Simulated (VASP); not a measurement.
# BiTe3 (P6/mmm) in VASP: single point with PBE

Aim: the single point of BiTe3 with PBE.

All numbers are computed with VASP 6.6.1; they aren't measurements. Logs are shortened: lines on timing, memory, paths and dates and some standing lists are left out, and cuts for length are marked.

### Step 1. The cell of the first run

The structure is hexagonal, space group P6/mmm (No. 191). The conventional cell has a = 6.088 Å, b = 6.088 Å, c = 4.246 Å, α = 90.00°, β = 90.00°, γ = 120.00°. Bi (site symmetry 6/mmm) has 12 Te at 3.71 Å and 2 Bi at 4.25 Å within 4.9 Å. Within 4.0 Å of Te (site symmetry mmm) lie 4 Te at 3.04 Å and 4 Bi at 3.71 Å.

The cell was generated, and may not be a known phase.

### Step 2. Single point, PBE

File INCAR:

```
PREC = Accurate
ENCUT = 500
EDIFF = 1E-6
ISMEAR = 0
SIGMA = 0.2
LREAL = F
LASPH = T
NELM = 120
ALGO = Normal
ISIF = 2
LWAVE = F
LCHARG = F
GGA = PE
NBANDS = 24
GGA_COMPAT = F
```

File KPOINTS:

```
regular mesh
0
Gamma
  4 4 4
```

File POSCAR:

```
BiTe3
1.0
    6.0877364403      0.0000000000      0.0000000000
   -3.0438682202      5.2721344089      0.0000000000
    0.0000000000      0.0000000000      4.2457474795
Bi Te
1 3
Direct
    0.0000000000      0.0000000000      0.0000000000
    0.5000000000      0.0000000000      0.5000000000
    0.0000000000      0.5000000000      0.5000000000
    0.5000000000      0.5000000000      0.5000000000
```

Potentials or basis: VASP PAW PBE potentials, release 64 (Bi_d, Te).

Started as:

```bash
> cat potpaw_PBE.64/Bi_d/POTCAR potpaw_PBE.64/Te/POTCAR > POTCAR
> mpirun -np 1 vasp_std > vasp.out
```

OUTCAR:

```text
PREC = Accurate
   ENCUT = 500
   EDIFF = 1E-6
   ISMEAR = 0
   LREAL = F
   LASPH = T
   NELM = 120
   ISIF = 2
   GGA = PE

 ion  position               nearest neighbor table
   1  0.000  0.000  0.000-   2 3.71   2 3.71   2 3.71   2 3.71   4 3.71   4 3.71   4 3.71   4 3.71
                             3 3.71   3 3.71   3 3.71   3 3.71
   2  0.500  0.000  0.500-   3 3.04   3 3.04   4 3.04   4 3.04   1 3.71   1 3.71   1 3.71   1 3.71

   3  0.000  0.500  0.500-   4 3.04   4 3.04   2 3.04   2 3.04   1 3.71   1 3.71   1 3.71   1 3.71

   4  0.500  0.500  0.500-   3 3.04   3 3.04   2 3.04   2 3.04   1 3.71   1 3.71   1 3.71   1 3.71

  LATTYP: Found a hexagonal cell.
 ALAT       =     6.0877364403
 C/A-ratio  =     0.6974262965

  Lattice vectors:

 A1 = (   6.0877364403,   0.0000000000,   0.0000000000)
 A2 = (  -3.0438682202,   5.2721344089,   0.0000000000)
 A3 = (   0.0000000000,   0.0000000000,   4.2457474795)

Analysis of symmetry for initial positions (statically):
=====================================================================
 Subroutine PRICEL returns:
 Original cell was already a primitive cell.

 Routine SETGRP: Setting up the symmetry group for a
 hexagonal supercell.

 Subroutine GETGRP returns: Found 24 space group operations
 (whereof 24 operations were pure point group operations)
 out of a pool of 24 trial point group operations.

The static configuration has the point symmetry D_6h.

Analysis of symmetry for dynamics (positions and initial velocities):
=====================================================================
 Subroutine PRICEL returns:
 Original cell was already a primitive cell.

 Routine SETGRP: Setting up the symmetry group for a
 hexagonal supercell.

 Subroutine GETGRP returns: Found 24 space group operations
 (whereof 24 operations were pure point group operations)
 out of a pool of 24 trial point group operations.

The dynamic configuration has the point symmetry D_6h.

 Subroutine INISYM returns: Found 24 space group operations
 (whereof 24 operations are pure point group operations),
 and found     1 'primitive' translations

----------------------------------------------------------------------------------------

                                     Primitive cell

  volume of cell :     136.2688

  direct lattice vectors                    reciprocal lattice vectors
     6.087736440  0.000000000  0.000000000     0.164264667  0.094838250  0.000000000
    -3.043868220  5.272134409  0.000000000     0.000000000  0.189676500  0.000000000
     0.000000000  0.000000000  4.245747480     0.000000000  0.000000000  0.235529787

  length of vectors
     6.087736440  6.087736440  4.245747480     0.189676500  0.189676500  0.235529787

  position of ions in fractional coordinates (direct lattice)
     0.000000000  0.000000000  0.000000000
     0.500000000  0.000000000  0.500000000
     0.000000000  0.500000000  0.500000000
     0.500000000  0.500000000  0.500000000

  ion indices of the primitive-cell ions
   primitive index   ion index
                 1           1
                 2           2
                 3           3
                 4           4

----------------------------------------------------------------------------------------

 KPOINTS: regular mesh

Automatic generation of k-mesh.
 Grid dimensions read from file:
 generate k-points for:    4    4    4

 Generating k-lattice:

  Cartesian coordinates                     Fractional coordinates (reciprocal lattice)
     0.041066167  0.023709562  0.000000000     0.250000000  0.000000000  0.000000000
     0.000000000  0.047419125  0.000000000     0.000000000  0.250000000  0.000000000
     0.000000000  0.000000000  0.058882447     0.000000000  0.000000000  0.250000000

  Length of vectors
     0.047419125  0.047419125  0.058882447

  Shift w.r.t. Gamma in fractional coordinates (k-lattice)
     0.000000000  0.000000000  0.000000000

 Subroutine IBZKPT returns following result:
 ===========================================

 Found     12 irreducible k-points:

 Following reciprocal coordinates:
            Coordinates               Weight
  0.000000  0.000000  0.000000      1.000000
  0.250000  0.000000  0.000000      6.000000
  0.500000  0.000000  0.000000      3.000000
  0.250000  0.250000  0.000000      6.000000
  0.000000  0.000000  0.250000      2.000000
  0.250000  0.000000  0.250000     12.000000
  0.500000  0.000000  0.250000      6.000000
  0.250000  0.250000  0.250000     12.000000
  0.000000  0.000000  0.500000      1.000000
  0.250000  0.000000  0.500000      6.000000
  0.500000  0.000000  0.500000      3.000000
  0.250000  0.250000  0.500000      6.000000
   k-points           NKPTS =     12   k-points in BZ     NKDIM =     12   number of bands    NBANDS=     24
   number of dos      NEDOS =    301   number of ions     NIONS =      4
   total plane-waves  NPLWV =  73728
   dimension x,y,z NGX =    48 NGY =   48 NGZ =   32
   dimension x,y,z NGXF=    96 NGYF=   96 NGZF=   64
   ions per type =               1   3
   NGX,Y,Z   is equivalent  to a cutoff of  13.11, 13.11, 12.53 a.u.
   NGXF,Y,Z  is equivalent  to a cutoff of  26.22, 26.22, 25.06 a.u.
 SYSTEM =  unknown system
   PREC   = accura    normal or accurate (medium, high low for compatibility)
   ISTART =      0    job   : 0-new  1-cont  2-samecut
   ICHARG =      2    charge: 1-file 2-atom 10-const
   ISPIN  =      1    spin polarized calculation?
   LNONCOLLINEAR =      F non collinear calculations
   LSORBIT =      F    spin-orbit coupling
   LASPH  =      T    aspherical Exc in radial PAW
   ENCUT  =  500.0 eV  36.75 Ry    6.06 a.u.  11.10 11.10  7.74*2*pi/ulx,y,z
   NELM   =    120;   NELMIN=  2; NELMDL= -5     # of ELM steps
   EDIFF  = 0.1E-05   stopping-criterion for ELM
   LREAL  =      F    real-space projection
   EDIFFG = 0.1E-04   stopping-criterion for IOM
   NSW    =      0    number of steps for IOM
   IBRION =     -1    ionic relax: 0-MD 1-quasi-New 2-CG
   NFREE  =      0    steps in history (QN), initial steepest desc. (CG)
   ISIF   =      2    stress and relaxation
   ISYM   =      2    0-nonsym 1-usesym 2-fastsym
   POTIM  = 0.5000    time-step for ionic-motion
   TEBEG  =    0.0;   TEEND  =   0.0 temperature during run
   PSTRESS=    0.0 pullay stress
   NELECT =      33.0000    total number of electrons
   NUPDOWN=      -1.0000    fix difference up-down
   EMIN   =  10.00;   EMAX   =-10.00  energy-range for DOS
   EFERMI =   0.00;   METHOD = LEGACY
   ISMEAR =     0;   SIGMA  =   0.20  broadening in eV -4-tet -1-fermi 0-gaus
   EFERMI_NEDOS =   21; number of points for ismear=-14 and -15
   IALGO  =     38    algorithm
   IMIX   =      4    mixing-type and parameters
     AMIX     =   0.40;   BMIX     =  1.00
     AMIX_MAG =   1.60;   BMIX_MAG =  1.00
  volume/ion in A,a.u.               =      34.07       229.90
  Fermi-wavevector in a.u.,A,eV,Ry     =   1.020424  1.928322 14.167272  1.041265
  Thomas-Fermi vector in A             =   2.153993
   LORBIT       =      0    0 simple, 1 ext, 2 COOP (PROOUT), +10 PAW based schemes
   GGA     = PE    functional components
   LHFCALC =     F    Hartree Fock is set to
   AEXX    =    0.0000 exact exchange contribution
   IVDW    =     0    specifies the selected vdW correction
   LEPSILON=     F    determine dielectric tensor
   LRPA    =     F    only Hartree local field effects (RPA)
 non-spin polarized calculation
 Gauss-broadening in eV      SIGMA  =   0.20
  energy-cutoff  :      500.00
  volume of cell :      136.27
 maximum number of plane-waves:      3484
 NGX is ok and might be reduce to    48

 number of electron      32.9999998 magnetization

 Free energy of the ion-electron system (eV)
  ---------------------------------------------------
  ext. energy  EPLUGINS =         0.00000000
  ---------------------------------------------------
  free energy    TOTEN  =       -12.05174460 eV

  energy without entropy =      -11.97628997  energy(sigma->0) =      -12.01401729

 E-fermi :   6.3236     XC(G=0):  -9.2747

 val. band max:        6.3143584109   @ k =   0.0000   0.0000   0.0000
 cond. band min:       6.4794842175   @ k =   0.2500   0.2500   0.2500
 fundamental gap:      0.1651258066
 Fermi energy:         6.3235645730

 k-point     1 :       0.0000    0.0000    0.0000
  band No.  band energies     occupation
      1     -17.0705      2.00000
      2     -17.0705      2.00000
      3     -17.0582      2.00000
      4     -17.0529      2.00000
      5     -17.0529      2.00000
      6      -7.5033      2.00000
[... 16 lines left out ...]
     23      10.6956      0.00000
     24      12.2643      0.00000

 k-point     2 :       0.2500    0.0000    0.0000
  band No.  band energies     occupation
      1     -17.0705      2.00000
      2     -17.0703      2.00000
      3     -17.0581      2.00000
      4     -17.0530      2.00000
      5     -17.0529      2.00000
      6      -7.2063      2.00000
[... 16 lines left out ...]
     23      11.5308      0.00000
     24      12.2401      0.00000

 k-point     3 :       0.5000    0.0000    0.0000
  band No.  band energies     occupation
      1     -17.0705      2.00000
      2     -17.0702      2.00000
      3     -17.0581      2.00000
      4     -17.0531      2.00000
      5     -17.0529      2.00000
      6      -6.5446      2.00000
[... 16 lines left out ...]
     23      10.5908      0.00000
     24      11.8390      0.00000
[... 190 lines left out ...]
 k-point    11 :       0.5000    0.0000    0.5000
  band No.  band energies     occupation
      1     -17.0698      2.00000
      2     -17.0696      2.00000
      3     -17.0588      2.00000
      4     -17.0584      2.00000
      5     -17.0406      2.00000
      6      -6.2773      2.00000
[... 16 lines left out ...]
     23      11.3964      0.00000
     24      12.1657      0.00000

 k-point    12 :       0.2500    0.2500    0.5000
  band No.  band energies     occupation
      1     -17.0697      2.00000
      2     -17.0696      2.00000
      3     -17.0587      2.00000
      4     -17.0585      2.00000
      5     -17.0406      2.00000
      6      -6.3021      2.00000
[... 16 lines left out ...]
     23      11.5422      0.00000
     24      12.0778      0.00000

------------------------ aborting loop because EDIFF is reached ----------------------------------------

  FORCE on cell =-STRESS in cart. coord.  units (eV):
  Direction    XX          YY          ZZ          XY          YZ          ZX
  --------------------------------------------------------------------------------------
  -------------------------------------------------------------------------------------
  Total        0.0685166      0.0685166     -0.3678953     -0.0000000      0.0000000     -0.0000000
  in kB        0.8055818      0.8055818     -4.3255202     -0.0000000      0.0000000     -0.0000000
  external PRESSURE =      -0.9047855 kB  Pullay stress =       0.0000000 kB

 VOLUME and BASIS-vectors are now :
 -----------------------------------------------------------------------------
  energy-cutoff  :      500.00
  volume of cell :      136.27
      direct lattice vectors                 reciprocal lattice vectors
     6.087736440  0.000000000  0.000000000     0.164264667  0.094838250  0.000000000
    -3.043868220  5.272134409  0.000000000     0.000000000  0.189676500  0.000000000
     0.000000000  0.000000000  4.245747480     0.000000000  0.000000000  0.235529787

 POSITION                                       TOTAL-FORCE (eV/Angst)
 -----------------------------------------------------------------------------------
      0.00000      0.00000      0.00000        -0.000000      0.000000      0.000000
      3.04387      0.00000      2.12287        -0.000000      0.000000      0.000000
     -1.52193      2.63607      2.12287         0.000000      0.000000      0.000000
      1.52193      2.63607      2.12287         0.000000      0.000000      0.000000
 -----------------------------------------------------------------------------------
    total drift:                               -0.000000      0.000000     -0.000000

  FREE ENERGIE OF THE ION-ELECTRON SYSTEM (eV)
  ---------------------------------------------------
  free  energy   TOTEN  =       -12.0517446030 eV

  energy  without entropy=      -11.9762899673  energy(sigma->0) =      -12.01401729
```

It took 51 s on 1 thread of Intel Xeon (Emerald Rapids), shared host; peak memory 0.26 GiB.

What came out:

```
Free energy            : -12.0517 eV
Pressure               : -0.1 GPa
Band gap on the k mesh : zero (an odd number of electrons rules out a gap without spin polarisation)
```

Stress tensor (GPa, compression positive):
```
 0.08  0.00  0.00
 0.00  0.08  0.00
 0.00  0.00 -0.43
```

Levels at points of the mesh, in eV from the Fermi level:
```tsv
k point	band 15	band 16	band 17	band 18	band 19	band 20
(0.00, 0.00, 0.00)	-0.01	0.90	0.90	1.39	1.94	2.47
(0.50, 0.00, 0.00)	-1.73	-1.65	-0.68	-0.10	0.91	1.35
(0.00, 0.00, 0.50)	-1.80	-1.80	-1.19	-1.19	2.20	2.81
(0.50, 0.00, 0.50)	-1.93	-1.72	-1.70	0.62	0.73	1.41
```

Caveat: the k points lie up to 0.37 Å⁻¹ apart, too coarse for converged energies and pressures of a metal; spin-orbit coupling is left out, which moves the levels of the heavy elements; an odd number of electrons without spin polarisation forces a metal; a magnetic or distorted state may lie lower.

The gap in the log of VASP goes by the Fermi energy; the results here count the filled bands.